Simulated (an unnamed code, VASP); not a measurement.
## YIn in VASP and in the unnamed code

```
Y In
1.0
     3.81000    0.00000    0.00000
     0.00000    3.81000    0.00000
     0.00000    0.00000    3.81000
Y In
1 1
Cartesian
  1.9173 1.9058 1.9265
  0.0021 0.0033 0.0246
```

Alike in both runs: functional LDA; k mesh 5 × 5 × 5; occupations fermi-dirac, width 0.05 eV; no spin polarisation.

The unnamed code relaxed the structure, and its values are those at the end. VASP's run is a single point on that final structure, the one shown.

|  | VASP | unnamed code |
| --- | --- | --- |
| version | VASP 6.6.1 | unnamed code |
| potentials or method | VASP PAW LDA potentials, release 64 (Y_sv, In_d), cutoff 500 eV | plane waves, PAW |
| valence electrons in the cell | 24 | 24 |

```csv
,VASP,unnamed code,unnamed code less VASP
rms of the force components (eV/Å),0.014,0.014,-0.0001
```

LDA's correlation is that of Perdew and Zunger in VASP and of Perdew and Wang (1992) in the unnamed code.
